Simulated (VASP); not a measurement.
# AgSbSeS (P4/mmm) in VASP: single point with LDA

Aim: the single point of AgSbSeS with LDA.

Program: VASP 6.6.1. These are calculated values, not measurements. Logs are shortened: lines on timing, memory, paths and dates and some standing lists are left out, and cuts for length are marked.

### 1 The cell of the first run

Symmetry: P4/mmm, No. 123, tetragonal system. Conventional cell: a = 3.953 Å, b = 3.953 Å, c = 5.782 Å, α = 90.00°, β = 90.00°, γ = 90.00°. Within 3.7 Å of Ag (site symmetry 4/mmm) lie 4 Se at 2.80 Å and 2 S at 2.89 Å. Sb (site symmetry 4/mmm) has 4 S at 2.80 Å and 2 Se at 2.89 Å within 3.7 Å. Se (site symmetry 4/mmm) has 4 Ag at 2.80 Å and 2 Sb at 2.89 Å within 3.7 Å. Within 3.7 Å of S (site symmetry 4/mmm) lie 4 Sb at 2.80 Å and 2 Ag at 2.89 Å.

### 2 Single point, LDA

Input file INCAR:

```
ALGO = Normal
EDIFF = 1E-6
ENCUT = 500
GGA = CA
GGA_COMPAT = False
ISIF = 2
ISMEAR = -1
LASPH = True
LCHARG = True
LELF = True
LREAL = False
LVHAR = True
LWAVE = False
NBANDS = 22
NELM = 120
PREC = Accurate
SIGMA = 0.1
```

Input file KPOINTS:

```
k-points
0
Gamma
  6 6 4
```

Input file POSCAR:

```
AgSbSeS
1.0
    3.9533680000      0.0000000000      0.0000000000
    0.0000000000      3.9533680000      0.0000000000
    0.0000000000      0.0000000000      5.7819070000
Ag Sb Se S
1 1 1 1
Direct
    0.0000000000      0.0000000000      0.0000000000
    0.5000000000      0.5000000000      0.5000000000
    0.5000000000      0.5000000000      0.0000000000
    0.0000000000      0.0000000000      0.5000000000
```

Potentials or basis: VASP PAW LDA potentials, release 64 (Ag, Sb, Se, S).

Started as:

```console
> cat potpaw_LDA.64/Ag/POTCAR potpaw_LDA.64/Sb/POTCAR potpaw_LDA.64/Se/POTCAR potpaw_LDA.64/S/POTCAR > POTCAR
> mpirun -np 1 vasp_std > vasp.out
```

OUTCAR:

```text
EDIFF = 1E-6
   ENCUT = 500
   GGA = CA
   ISIF = 2
   ISMEAR = -1
   LASPH = True
   LREAL = False
   NELM = 120
   PREC = Accurate

 ion  position               nearest neighbor table
   1  0.000  0.000  0.000-   3 2.80   3 2.80   3 2.80   3 2.80   4 2.89   4 2.89
   2  0.500  0.500  0.500-   4 2.80   4 2.80   4 2.80   4 2.80   3 2.89   3 2.89
   3  0.500  0.500  0.000-   1 2.80   1 2.80   1 2.80   1 2.80   2 2.89   2 2.89
   4  0.000  0.000  0.500-   2 2.80   2 2.80   2 2.80   2 2.80   1 2.89   1 2.89

  LATTYP: Found a simple tetragonal cell.
 ALAT       =     3.9533680000
 C/A-ratio  =     1.4625268885

  Lattice vectors:

 A1 = (   3.9533680000,   0.0000000000,   0.0000000000)
 A2 = (   0.0000000000,   3.9533680000,   0.0000000000)
 A3 = (   0.0000000000,   0.0000000000,   5.7819070000)

Analysis of symmetry for initial positions (statically):
=====================================================================
 Subroutine PRICEL returns:
 Original cell was already a primitive cell.

 Routine SETGRP: Setting up the symmetry group for a
 simple tetragonal supercell.

 Subroutine GETGRP returns: Found 16 space group operations
 (whereof 16 operations were pure point group operations)
 out of a pool of 16 trial point group operations.

The static configuration has the point symmetry D_4h.

Analysis of symmetry for dynamics (positions and initial velocities):
=====================================================================
 Subroutine PRICEL returns:
 Original cell was already a primitive cell.

 Routine SETGRP: Setting up the symmetry group for a
 simple tetragonal supercell.

 Subroutine GETGRP returns: Found 16 space group operations
 (whereof 16 operations were pure point group operations)
 out of a pool of 16 trial point group operations.

The dynamic configuration has the point symmetry D_4h.

 Subroutine INISYM returns: Found 16 space group operations
 (whereof 16 operations are pure point group operations),
 and found     1 'primitive' translations

----------------------------------------------------------------------------------------

                                     Primitive cell

  volume of cell :      90.3661

  direct lattice vectors                    reciprocal lattice vectors
[... 88 lines left out ...]
   LASPH  =      T    aspherical Exc in radial PAW
   ENCUT  =  500.0 eV  36.75 Ry    6.06 a.u.   7.21  7.21 10.54*2*pi/ulx,y,z
   NELM   =    120;   NELMIN=  2; NELMDL= -5     # of ELM steps
   EDIFF  = 0.1E-05   stopping-criterion for ELM
   LREAL  =      F    real-space projection
   EDIFFG = 0.1E-04   stopping-criterion for IOM
   NSW    =      0    number of steps for IOM
   IBRION =     -1    ionic relax: 0-MD 1-quasi-New 2-CG
   NFREE  =      0    steps in history (QN), initial steepest desc. (CG)
   ISIF   =      2    stress and relaxation
   ISYM   =      2    0-nonsym 1-usesym 2-fastsym
   POTIM  = 0.5000    time-step for ionic-motion
   TEBEG  =    0.0;   TEEND  =   0.0 temperature during run
   PSTRESS=    0.0 pullay stress
   NELECT =      28.0000    total number of electrons
   NUPDOWN=      -1.0000    fix difference up-down
   EMIN   =  10.00;   EMAX   =-10.00  energy-range for DOS
   EFERMI =   0.00;   METHOD = LEGACY
   ISMEAR =    -1;   SIGMA  =   0.10  broadening in eV -4-tet -1-fermi 0-gaus
   EFERMI_NEDOS =   21; number of points for ismear=-14 and -15
   IALGO  =     38    algorithm
   IMIX   =      4    mixing-type and parameters
     AMIX     =   0.40;   BMIX     =  1.00
     AMIX_MAG =   1.60;   BMIX_MAG =  1.00
  volume/ion in A,a.u.               =      22.59       152.46
  Fermi-wavevector in a.u.,A,eV,Ry     =   1.107794  2.093427 16.697170  1.227207
  Thomas-Fermi vector in A             =   2.244313
   LORBIT       =      0    0 simple, 1 ext, 2 COOP (PROOUT), +10 PAW based schemes
   GGA     = CA    functional components
   LHFCALC =     F    Hartree Fock is set to
   AEXX    =    0.0000 exact exchange contribution
   IVDW    =     0    specifies the selected vdW correction
   LEPSILON=     F    determine dielectric tensor
   LRPA    =     F    only Hartree local field effects (RPA)
 non-spin polarized calculation
  energy-cutoff  :      500.00
  volume of cell :       90.37
 maximum number of plane-waves:      2309
 NGX is ok and might be reduce to    30

 number of electron      28.0000006 magnetization

 Free energy of the ion-electron system (eV)
  ---------------------------------------------------
  ext. energy  EPLUGINS =         0.00000000
  ---------------------------------------------------
  free energy    TOTEN  =       -17.83153502 eV

  energy without entropy =      -17.78851960  energy(sigma->0) =      -17.81002731

 E-fermi :   5.9039     XC(G=0): -10.4254

 val. band max:        5.8645637964   @ k =   0.5000   0.0000   0.5000
 cond. band min:       5.9331029939   @ k =   0.3333   0.0000   0.2500
 fundamental gap:      0.0685391975
 Fermi energy:         5.9038966945

 k-point     1 :       0.0000    0.0000    0.0000
  band No.  band energies     occupation
      1      -8.4661      2.00000
      2      -6.7571      2.00000
      3      -1.2951      2.00000
      4       0.1490      2.00000
      5       1.7728      2.00000
      6       1.7728      2.00000
[... 589 lines left out ...]
     21      13.0454      0.00000
     22      14.8393      0.00000

 [... further k-points ...]

------------------------ aborting loop because EDIFF is reached ----------------------------------------

  FORCE on cell =-STRESS in cart. coord.  units (eV):
  Direction    XX          YY          ZZ          XY          YZ          ZX
  --------------------------------------------------------------------------------------
  -------------------------------------------------------------------------------------
  Total       -3.6599397     -3.6599397     -2.3958325      0.0000000      0.0000000      0.0000000
  in kB      -64.8901714    -64.8901714    -42.4777440      0.0000000      0.0000000      0.0000000
  external PRESSURE =     -57.4193622 kB  Pullay stress =       0.0000000 kB

 VOLUME and BASIS-vectors are now :
 -----------------------------------------------------------------------------
  energy-cutoff  :      500.00
  volume of cell :       90.37
      direct lattice vectors                 reciprocal lattice vectors
     3.953368000  0.000000000  0.000000000     0.252948878  0.000000000  0.000000000
     0.000000000  3.953368000  0.000000000     0.000000000  0.252948878  0.000000000
     0.000000000  0.000000000  5.781907000     0.000000000  0.000000000  0.172953318

 POSITION                                       TOTAL-FORCE (eV/Angst)
 -----------------------------------------------------------------------------------
      0.00000      0.00000      0.00000         0.000000      0.000000      0.000000
      1.97668      1.97668      2.89095         0.000000      0.000000      0.000000
      1.97668      1.97668      0.00000         0.000000      0.000000      0.000000
      0.00000      0.00000      2.89095         0.000000      0.000000      0.000000
 -----------------------------------------------------------------------------------
    total drift:                                0.000000      0.000000      0.000000

  FREE ENERGIE OF THE ION-ELECTRON SYSTEM (eV)
  ---------------------------------------------------
  free  energy   TOTEN  =       -17.8315350221 eV

  energy  without entropy=      -17.7885195990  energy(sigma->0) =      -17.81002731
```

Wall time 32 s (1 thread of Intel Xeon 8481C, shared host); peak memory 0.21 GiB.

Results:

```yaml
Free_energy: -17.8315 eV
Pressure: -5.7 GPa
Band_gap_on_the_k_mesh: zero (bands 14 and 15 overlap by 0.37 eV)
```

Levels at points of the mesh, in eV from the Fermi level:
| k point | band 10 | band 11 | band 12 | band 13 | band 14 | band 15 | band 16 | band 17 | band 18 | band 19 |
| --- | --- | --- | --- | --- | --- | --- | --- | --- | --- | --- |
| (0.00, 0.00, 0.00) | -3.46 | -3.31 | -1.76 | -1.35 | -1.35 | 0.96 | 3.39 | 4.11 | 4.11 | 4.76 |
| (0.50, 0.00, 0.00) | -2.82 | -2.62 | -2.56 | -0.95 | -0.33 | -0.24 | 1.35 | 4.19 | 4.71 | 5.47 |
| (0.50, 0.50, 0.00) | -3.24 | -3.04 | -3.01 | -3.01 | -2.75 | 0.85 | 4.12 | 4.12 | 4.99 | 5.09 |
| (0.00, 0.00, 0.50) | -3.07 | -2.12 | -1.61 | -1.61 | -1.52 | 0.53 | 3.25 | 3.43 | 3.81 | 3.81 |
| (0.50, 0.00, 0.50) | -2.30 | -2.04 | -0.63 | -0.41 | -0.08 | -0.04 | 0.48 | 0.75 | 4.21 | 4.41 |
| (0.50, 0.50, 0.50) | -3.38 | -3.24 | -3.10 | -2.14 | -0.83 | 0.42 | 3.09 | 4.62 | 4.62 | 5.69 |

Caveat: the cell stands under tension; semilocal functionals underestimate gaps, and a narrow one can read as zero; spin-orbit coupling is left out, which moves the levels of the heavy elements.

The gap in the log of VASP goes by the Fermi energy; the results here count the filled bands.